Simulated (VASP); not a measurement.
**Mo: single point with LDA**

Mo:

```xyz
1
Lattice="-1.5800 1.5800 1.5800 1.5800 -1.5800 1.5800 1.5800 1.5800 -1.5800" Properties=species:S:1:pos:R:3 pbc="T T T"
Mo    0.0000    0.0000    0.0000
```

```
Program                : VASP 6.6.1
Task                   : single point
Functional             : LDA
Potentials or basis    : VASP PAW LDA potentials, release 64 (Mo_sv)
Cutoff                 : 500 eV
k mesh                 : 16 × 16 × 16
Occupations            : fermi-dirac, width 0.03 eV
Spin                   : no spin polarisation
Dipole correction      : no
Further INCAR settings : ALGO = Normal; EDIFF = 1e-06; NBANDS = 13
```

* Pressure: -11.5 GPa
* Band gap on the k mesh: zero (bands 7 and 8 overlap by 5.31 eV)

Levels at points of the mesh, in eV from the Fermi level:
| k point | band 3 | band 4 | band 5 | band 6 | band 7 | band 8 | band 9 | band 10 | band 11 | band 12 |
| --- | --- | --- | --- | --- | --- | --- | --- | --- | --- | --- |
| (0.00, 0.00, 0.00) | -34.39 | -34.39 | -7.20 | -1.36 | -1.36 | -1.36 | 1.61 | 1.61 | 14.81 | 14.81 |
| (0.50, 0.00, 0.00) | -34.84 | -34.41 | -5.29 | -3.37 | 1.64 | 1.64 | 2.25 | 4.71 | 11.48 | 11.94 |
| (0.50, 0.50, 0.50) | -35.35 | -35.35 | -5.40 | -5.40 | 3.96 | 3.96 | 3.96 | 8.97 | 8.97 | 8.97 |

Run time: 7.3 s on 1 thread of Intel(R) Xeon(R) 6975P-C (Granite Rapids), on a shared host, peak memory 0.13 GiB.

Caveat: the cell stands under tension.
